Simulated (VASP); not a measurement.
BaF2, 3 atoms in the cell. It takes space group Fm-3m (No. 225, cubic). The conventional cell has a = 5.811 Å, b = 5.811 Å, c = 5.811 Å, α = 90.00°, β = 90.00°, γ = 90.00°. Within 3.3 Å of Ba (site symmetry m-3m) lie 8 F at 2.52 Å. F (site symmetry -43m) has 4 Ba at 2.52 Å and 6 F at 2.91 Å within 3.3 Å. 

- Program: VASP 6.6.1
- Task: elastic constants
- Functional: PBEsol
- Potentials or basis: VASP PAW PBE potentials, release 64 (Ba_sv, F)
- Cutoff: 600 eV
- k mesh: 6 × 6 × 6
- Occupations: gaussian, width 0.01 eV
- Spin: no spin polarisation
- Dipole correction: no
- Ions in elastic constants: relaxed
- Further INCAR settings: ALGO = Normal; EDIFF = 1e-08; IBRION = 6; POTIM = 0.015; NSW = 1; ISIF = 3

Potentials or basis: VASP PAW PBE potentials, release 64 (Ba_sv, F).

Command:

```sh
$ cat potpaw_PBE.64/Ba_sv/POTCAR potpaw_PBE.64/F/POTCAR > POTCAR
$ mpirun -np 1 vasp_std > vasp.out
```

Hardware: 1 thread of Intel(R) Xeon(R) 6975P-C (Granite Rapids), on a shared host.

**Question.** Estimate the wall time of this run.

**Answer.** Run time: 3.7 min on 1 thread of Intel(R) Xeon(R) 6975P-C (Granite Rapids), with other jobs on the host, peak memory 0.29 GiB. Counts: scf iterations 180, k points 16.
